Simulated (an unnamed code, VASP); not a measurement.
**InAs: VASP beside the unnamed code**

```
In As
1.0
     0.00000    3.01800    3.01800
     3.01800    0.00000    3.01800
     3.01800    3.01800    0.00000
In As
1 1
Direct
  0.00643 0.99527 0.99591
  0.75925 0.74706 0.74719
```

Change from the starting cell: atoms moved at random, drawn with an rms of 0.05 Å.

Alike in both runs: task single point; functional PBEsol; k mesh 8 × 8 × 8; occupations fermi-dirac, width 0.05 eV; no spin polarisation.

|  | VASP | unnamed code |
| --- | --- | --- |
| version | VASP 6.6.1 | unnamed code |
| potentials or method | VASP PAW PBE potentials, release 64 (In_d, As) | unnamed-code PAW |
| plane-wave cutoff (eV) | 520 | 420 |
| valence electrons in the cell | 18 | 28 |

The unnamed code gave:

- gap on the k mesh at the Fermi level (eV): none
- pressure (GPa): 1.5
- traceless stress, the component that is largest in VASP (GPa): 0.35
- rms of the force components (eV/Å): 0.096

**Question.** Which values does VASP return?

**Answer.** gap on the k mesh at the Fermi level (eV): none; pressure (GPa): 1.6; traceless stress, the component that is largest in VASP (GPa): 0.36; rms of the force components (eV/Å): 0.096.

VASP's potentials were made for PBE, not for PBEsol. Atom by atom the forces differ by 0.000 eV/Å (rms over components). A gap of «none» marks a metal or a gap that the smearing closes. The functional is the same, so the differences come from potentials, cutoffs and numerics. VASP's potentials hold 18 valence electrons a cell and the unnamed code's 28, so a difference there can come from the potentials and not from the codes.

Time and hardware:

- unnamed code: 11 s of wall time on 1 thread of an Intel Xeon at 2.3 GHz, started by `dft run input.yaml --threads 1 --pin off --max-ram 3584MiB --backend cpu --events-out ev --progress --plain --runs-dir out`.

Each time is that of a single run on a shared host, so it is rough. A time includes anything else that the run computed. The unnamed code was a development build. These times show the scale of the cost.
